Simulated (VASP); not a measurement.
# BeCdS4 (Amm2) in VASP: single point with PBE

Aim: the single point of BeCdS4 with PBE.

Everything below comes from runs of VASP 6.6.1. Logs are shortened: lines on timing, memory, paths and dates and some standing lists are left out, and cuts for length are marked.

## Step 1: The cell of the first run

The structure is orthorhombic, space group Amm2 (No. 38). Conventional cell: a = 6.941 Å, b = 6.818 Å, c = 5.057 Å, α = 90.00°, β = 90.00°, γ = 90.00°. Be (site symmetry mm2) has 4 S at 2.23 Å within 3.0 Å. Cd (site symmetry mm2) has 12 S at 2.56 to 3.67 Å and 2 Be at 3.47 Å within 3.7 Å. S (site symmetry 1) has 1 Be at 2.23 Å and 3 S at 2.53 to 3.02 Å and 1 Cd at 2.56 Å within 3.1 Å.

The cell was generated, and may not be a known phase.

## Step 2: Single point, PBE

The input, INCAR:

```
SYSTEM = BeCdS4
ALGO = Normal
EDIFF = 1E-6
ENCUT = 600
GGA = PE
GGA_COMPAT = .FALSE.
ISIF = 2
ISMEAR = 0
LASPH = .TRUE.
LCHARG = .FALSE.
LREAL = .FALSE.
LWAVE = .FALSE.
NBANDS = 28
NELM = 120
PREC = Accurate
SIGMA = 0.2
```

The input, KPOINTS:

```
k-points
0
G
  2 4 4
  0 0 0
```

The input, POSCAR:

```
BeCdS4
1.0
    6.9408600119      0.0000000000      0.0000000000
    0.0000000000      3.4090688866      2.5286566224
    0.0000000000     -3.4090688866      2.5286566224
Be Cd S
1 1 4
Direct
    0.0000000000      0.5115107316      0.5115107316
    0.5000000000      0.5174853520      0.5174853520
    0.2173918527      0.7547836656      0.2718015426
    0.7826081473      0.2718015426      0.7547836656
    0.2173918527      0.2718015426      0.7547836656
    0.7826081473      0.7547836656      0.2718015426
```

Potentials or basis: VASP PAW PBE potentials, release 64 (Be, Cd, S).

The run is started by

```console
$ cat potpaw_PBE.64/Be/POTCAR potpaw_PBE.64/Cd/POTCAR potpaw_PBE.64/S/POTCAR > POTCAR
$ mpirun -np 1 vasp_std > vasp.out
```

OUTCAR:

```text
SYSTEM = BeCdS4
   EDIFF = 1E-6
   ENCUT = 600
   GGA = PE
   ISIF = 2
   ISMEAR = 0
   LASPH = .TRUE.
   LREAL = .FALSE.
   NELM = 120
   PREC = Accurate

 ion  position               nearest neighbor table
   1  0.000  0.512  0.512-   3 2.23   4 2.23   5 2.23   6 2.23
   2  0.500  0.517  0.517-   3 2.56   4 2.56   5 2.56   6 2.56
   3  0.217  0.755  0.272-   1 2.23   5 2.53   5 2.53   2 2.56
   4  0.783  0.272  0.755-   1 2.23   6 2.53   6 2.53   2 2.56
   5  0.217  0.272  0.755-   1 2.23   3 2.53   3 2.53   2 2.56
   6  0.783  0.755  0.272-   1 2.23   4 2.53   4 2.53   2 2.56

  LATTYP: Found a base centered orthorhombic cell.
 ALAT       =     5.0573132448
 B/A-ratio  =     1.3481739104
 C/A-ratio  =     1.3724402021

  Lattice vectors:

 A1 = (   0.0000000000,   3.4090688866,   2.5286566224)
 A2 = (   0.0000000000,  -3.4090688866,   2.5286566224)
 A3 = (   6.9408600119,   0.0000000000,   0.0000000000)

Analysis of symmetry for initial positions (statically):
=====================================================================
 Subroutine PRICEL returns:
 Original cell was already a primitive cell.

 Routine SETGRP: Setting up the symmetry group for a
 base centered orthorhombic supercell.

 Subroutine GETGRP returns: Found  4 space group operations
 (whereof  4 operations were pure point group operations)
 out of a pool of  8 trial point group operations.

The static configuration has the point symmetry C_2v.

Analysis of symmetry for dynamics (positions and initial velocities):
=====================================================================
 Subroutine PRICEL returns:
 Original cell was already a primitive cell.

 Routine SETGRP: Setting up the symmetry group for a
 base centered orthorhombic supercell.

 Subroutine GETGRP returns: Found  4 space group operations
 (whereof  4 operations were pure point group operations)
 out of a pool of  8 trial point group operations.

The dynamic configuration has the point symmetry C_2v.

 Subroutine INISYM returns: Found  4 space group operations
 (whereof  4 operations are pure point group operations),
 and found     1 'primitive' translations

----------------------------------------------------------------------------------------

                                     Primitive cell

  volume of cell :     119.6655

  direct lattice vectors                    reciprocal lattice vectors
     6.940860012  0.000000000  0.000000000     0.144074365  0.000000000  0.000000000
     0.000000000  3.409068887  2.528656622     0.000000000  0.146667614  0.197733451
     0.000000000 -3.409068887  2.528656622     0.000000000 -0.146667614  0.197733451

  length of vectors
     6.940860012  4.244508804  4.244508804     0.144074365  0.246190793  0.246190793

  position of ions in fractional coordinates (direct lattice)
     0.000000000  0.511510732  0.511510732
     0.500000000  0.517485352  0.517485352
     0.217391853  0.754783666  0.271801543
     0.782608147  0.271801543  0.754783666
     0.217391853  0.271801543  0.754783666
     0.782608147  0.754783666  0.271801543

  ion indices of the primitive-cell ions
   primitive index   ion index
                 1           1
                 2           2
                 3           3
                 4           4
                 5           5
                 6           6

----------------------------------------------------------------------------------------

 KPOINTS: k-points

Automatic generation of k-mesh.
 Grid dimensions read from file:
 generate k-points for:    2    4    4

 Generating k-lattice:

  Cartesian coordinates                     Fractional coordinates (reciprocal lattice)
     0.072037183  0.000000000  0.000000000     0.500000000  0.000000000  0.000000000
     0.000000000  0.036666904  0.049433363     0.000000000  0.250000000  0.000000000
     0.000000000 -0.036666904  0.049433363     0.000000000  0.000000000  0.250000000

  Length of vectors
     0.072037183  0.061547698  0.061547698

  Shift w.r.t. Gamma in fractional coordinates (k-lattice)
     0.000000000  0.000000000  0.000000000

 Subroutine IBZKPT returns following result:
 ===========================================

 Found     14 irreducible k-points:

 Following reciprocal coordinates:
            Coordinates               Weight
  0.000000  0.000000  0.000000      1.000000
  0.500000  0.000000  0.000000      1.000000
  0.000000  0.250000  0.000000      4.000000
  0.500000  0.250000  0.000000      4.000000
  0.000000  0.500000  0.000000      2.000000
  0.500000  0.500000  0.000000      2.000000
  0.000000  0.250000  0.250000      2.000000
  0.500000  0.250000  0.250000      2.000000
  0.000000  0.500000  0.250000      4.000000
  0.500000  0.500000  0.250000      4.000000
  0.000000 -0.250000  0.250000      2.000000
  0.500000 -0.250000  0.250000      2.000000
  0.000000  0.500000  0.500000      1.000000
  0.500000  0.500000  0.500000      1.000000
   k-points           NKPTS =     14   k-points in BZ     NKDIM =     14   number of bands    NBANDS=     28
   number of dos      NEDOS =    301   number of ions     NIONS =      6
   total plane-waves  NPLWV =  72576
   dimension x,y,z NGX =    56 NGY =   36 NGZ =   36
   dimension x,y,z NGXF=   112 NGYF=   72 NGZF=   72
   ions per type =               1   1   4
   NGX,Y,Z   is equivalent  to a cutoff of  13.41, 14.10, 14.10 a.u.
   NGXF,Y,Z  is equivalent  to a cutoff of  26.83, 28.20, 28.20 a.u.
 SYSTEM =  BeCdS4
   PREC   = accura    normal or accurate (medium, high low for compatibility)
   ISTART =      0    job   : 0-new  1-cont  2-samecut
   ICHARG =      2    charge: 1-file 2-atom 10-const
   ISPIN  =      1    spin polarized calculation?
   LNONCOLLINEAR =      F non collinear calculations
   LSORBIT =      F    spin-orbit coupling
   LASPH  =      T    aspherical Exc in radial PAW
   ENCUT  =  600.0 eV  44.10 Ry    6.64 a.u.  13.86  8.48  8.48*2*pi/ulx,y,z
   NELM   =    120;   NELMIN=  2; NELMDL= -5     # of ELM steps
   EDIFF  = 0.1E-05   stopping-criterion for ELM
   LREAL  =      F    real-space projection
   EDIFFG = 0.1E-04   stopping-criterion for IOM
   NSW    =      0    number of steps for IOM
   IBRION =     -1    ionic relax: 0-MD 1-quasi-New 2-CG
   NFREE  =      0    steps in history (QN), initial steepest desc. (CG)
   ISIF   =      2    stress and relaxation
   ISYM   =      2    0-nonsym 1-usesym 2-fastsym
   POTIM  = 0.5000    time-step for ionic-motion
   TEBEG  =    0.0;   TEEND  =   0.0 temperature during run
   PSTRESS=    0.0 pullay stress
   NELECT =      38.0000    total number of electrons
   NUPDOWN=      -1.0000    fix difference up-down
   EMIN   =  10.00;   EMAX   =-10.00  energy-range for DOS
   EFERMI =   0.00;   METHOD = LEGACY
   ISMEAR =     0;   SIGMA  =   0.20  broadening in eV -4-tet -1-fermi 0-gaus
   EFERMI_NEDOS =   21; number of points for ismear=-14 and -15
   IALGO  =     38    algorithm
   IMIX   =      4    mixing-type and parameters
     AMIX     =   0.40;   BMIX     =  1.00
     AMIX_MAG =   1.60;   BMIX_MAG =  1.00
  volume/ion in A,a.u.               =      19.94       134.59
  Fermi-wavevector in a.u.,A,eV,Ry     =   1.116897  2.110629 16.972704  1.247459
  Thomas-Fermi vector in A             =   2.253515
   LORBIT       =      0    0 simple, 1 ext, 2 COOP (PROOUT), +10 PAW based schemes
   GGA     = PE    functional components
   LHFCALC =     F    Hartree Fock is set to
   AEXX    =    0.0000 exact exchange contribution
   IVDW    =     0    specifies the selected vdW correction
   LEPSILON=     F    determine dielectric tensor
   LRPA    =     F    only Hartree local field effects (RPA)
 non-spin polarized calculation
 Gauss-broadening in eV      SIGMA  =   0.20
  energy-cutoff  :      600.00
  volume of cell :      119.67
 maximum number of plane-waves:      4016
 NGX is ok and might be reduce to    56

 number of electron      38.0000003 magnetization

 Free energy of the ion-electron system (eV)
  ---------------------------------------------------
  ext. energy  EPLUGINS =         0.00000000
  ---------------------------------------------------
  free energy    TOTEN  =       -21.23989027 eV

  energy without entropy =      -21.21688618  energy(sigma->0) =      -21.22838822

 E-fermi :   3.6744     XC(G=0):  -9.4835

 val. band max:        3.5564667694   @ k =   0.0000   0.5000   0.0000
 cond. band min:       3.8075403643   @ k =   0.0000   0.5000   0.2500
 fundamental gap:      0.2510735948
 Fermi energy:         3.6743665570

 k-point     1 :       0.0000    0.0000    0.0000
  band No.  band energies     occupation
      1     -10.9628      2.00000
      2     -10.0766      2.00000
      3      -7.0889      2.00000
      4      -6.8600      2.00000
      5      -4.8659      2.00000
      6      -4.8595      2.00000
[... 20 lines left out ...]
     27       9.1912      0.00000
     28       9.7016      0.00000

 k-point     2 :       0.5000    0.0000    0.0000
  band No.  band energies     occupation
      1     -10.7694      2.00000
      2     -10.3467      2.00000
      3      -7.3679      2.00000
      4      -6.3789      2.00000
      5      -4.8536      2.00000
      6      -4.8248      2.00000
[... 20 lines left out ...]
     27      10.0180      0.00000
     28      10.6270      0.00000

 k-point     3 :       0.0000    0.2500    0.0000
  band No.  band energies     occupation
      1     -10.5825      2.00000
      2      -9.7223      2.00000
      3      -7.9897      2.00000
      4      -7.4953      2.00000
      5      -4.8488      2.00000
      6      -4.7905      2.00000
[... 306 lines left out ...]
      3      -8.0081      2.00000
      4      -7.0240      2.00000
      5      -4.8543      2.00000
      6      -4.7709      2.00000
[... 20 lines left out ...]
     27      10.1239      0.00000
     28      12.4477      0.00000

 k-point    14 :       0.5000    0.5000    0.5000
  band No.  band energies     occupation
      1     -10.2278      2.00000
      2      -9.5321      2.00000
      3      -7.6898      2.00000
      4      -7.4846      2.00000
      5      -4.9485      2.00000
      6      -4.8734      2.00000
[... 20 lines left out ...]
     27      11.4380      0.00000
     28      11.7941      0.00000

------------------------ aborting loop because EDIFF is reached ----------------------------------------

  FORCE on cell =-STRESS in cart. coord.  units (eV):
  Direction    XX          YY          ZZ          XY          YZ          ZX
  --------------------------------------------------------------------------------------
  -------------------------------------------------------------------------------------
  Total        0.3385910     -0.0460503     -0.0342933      0.0000000      0.0000000      0.0000000
  in kB        4.5333274     -0.6165582     -0.4591467      0.0000000      0.0000000      0.0000000
  external PRESSURE =       1.1525408 kB  Pullay stress =       0.0000000 kB

 VOLUME and BASIS-vectors are now :
 -----------------------------------------------------------------------------
  energy-cutoff  :      600.00
  volume of cell :      119.67
      direct lattice vectors                 reciprocal lattice vectors
     6.940860012  0.000000000  0.000000000     0.144074365  0.000000000  0.000000000
     0.000000000  3.409068887  2.528656622     0.000000000  0.146667614  0.197733451
     0.000000000 -3.409068887  2.528656622     0.000000000 -0.146667614  0.197733451

 POSITION                                       TOTAL-FORCE (eV/Angst)
 -----------------------------------------------------------------------------------
      0.00000      0.00000      2.58687         0.000000     -0.000000      0.021266
      3.47043      0.00000      2.61709         0.000000     -0.000000     -0.028582
      1.50889      1.64652      2.59588         0.000793     -0.022319      0.001829
      5.43197     -1.64652      2.59588        -0.000793      0.022319      0.001829
      1.50889     -1.64652      2.59588         0.000793      0.022319      0.001829
      5.43197      1.64652      2.59588        -0.000793     -0.022319      0.001829
 -----------------------------------------------------------------------------------
    total drift:                               -0.000000      0.000000      0.000383

  FREE ENERGIE OF THE ION-ELECTRON SYSTEM (eV)
  ---------------------------------------------------
  free  energy   TOTEN  =       -21.2398902653 eV

  energy  without entropy=      -21.2168861808  energy(sigma->0) =      -21.22838822
```

Wall time 54 s (1 thread of Intel Xeon 8481C, shared host); peak memory 0.28 GiB.

What came out:

- Free energy: -21.2399 eV
- Pressure: 0.1 GPa
- Largest force: 0.029 eV/Å
- Band gap on the k mesh: zero (bands 19 and 20 overlap by 2.02 eV)

Forces in eV/Å, atoms in the order of the input:
```
Be   0.000  0.000  0.021
Cd   0.000  0.000 -0.029
S    0.001 -0.022  0.002
S   -0.001  0.022  0.002
S    0.001  0.022  0.002
S   -0.001 -0.022  0.002
```

Stress tensor (GPa, compression positive):
```
 0.45  0.00  0.00
 0.00 -0.06  0.00
 0.00  0.00 -0.05
```

Levels at points of the mesh, in eV from the Fermi level:
| k point | band 17 | band 18 | band 19 | band 20 | band 21 | band 22 |
| --- | --- | --- | --- | --- | --- | --- |
| (0.00, 0.00, 0.00) | -2.01 | -1.06 | 1.13 | 1.49 | 1.54 | 3.93 |
| (0.50, 0.00, 0.00) | -1.43 | -0.91 | -0.31 | 1.88 | 3.01 | 3.43 |
| (0.00, 0.50, 0.00) | -1.31 | -1.28 | -0.76 | -0.74 | -0.12 | 2.66 |
| (0.50, 0.50, 0.00) | -2.13 | -1.26 | -1.26 | -0.89 | -0.79 | 4.08 |
| (0.00, 0.50, 0.50) | -0.22 | -0.15 | 0.99 | 1.09 | 2.09 | 4.14 |
| (0.50, 0.50, 0.50) | -1.75 | 0.29 | 0.59 | 2.73 | 3.24 | 3.41 |

Caveat: the k points lie up to 0.45 Å⁻¹ apart, too coarse for converged energies and pressures of a metal.

The gap in the log of VASP goes by the Fermi energy; the results here count the filled bands.